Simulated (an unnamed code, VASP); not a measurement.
## Hf2N: VASP beside the unnamed code

```
CELL_PARAMETERS angstrom
5.25216 0.00000 0.00000
0.00000 5.25216 0.00000
0.00000 0.00000 3.20058
ATOMIC_POSITIONS crystal
Hf 0.26780 0.32300 0.00000
Hf 0.73220 0.67700 0.00000
Hf 0.76780 0.17700 0.50000
Hf 0.23220 0.82300 0.50000
N 0.00000 0.00000 0.00000
N 0.50000 0.50000 0.50000
```

Change from the starting cell: mode 4 frozen in at -0.205 Å, normal strain along x +0.0000.

Alike in both runs: task single point; functional LDA; k mesh 8 × 8 × 12; occupations gaussian, width 0.15 eV; no spin polarisation.

|  | VASP | unnamed code |
| --- | --- | --- |
| version | VASP 6.6.1 | unnamed code |
| potentials or method | VASP PAW LDA potentials, release 64 (Hf_pv, N), cutoff 520 eV | scalar-relativistic, plane waves, PAW |
| valence electrons in the cell | 50 | 114 |

```csv
,VASP,unnamed code,unnamed code less VASP
gap on the k mesh at the Fermi level (eV),none,none,-
pressure (GPa),-1.1,-0.8,+0.21
"traceless stress, the component that is largest in VASP (GPa)",6.37,6.33,-0.040
rms of the force components (eV/Å),0.147,0.142,-0.0056
```

LDA's correlation is that of Perdew and Zunger in VASP and of Perdew and Wang (1992) in the unnamed code. Atom by atom the forces differ by 0.006 eV/Å (rms over components). A gap of «none» marks a metal or a gap that the smearing closes. VASP's potentials hold 50 valence electrons a cell and the unnamed code's 114, so a difference there can come from the potentials and not from the codes.

Spin-orbit coupling is off throughout.

Cost of the runs:

- unnamed code: 44 s of wall time on 4 threads of an Arm Neoverse N1, started by `dft run input.yaml --threads 4 --pin off --max-ram 8192MiB --backend cpu --events-out ev --progress --plain --runs-dir out`.

Each run was timed once on a host shared with other jobs, which can slow it. A run may also have computed things that aren't shown. The unnamed code was a development build. These times show the scale of the cost.
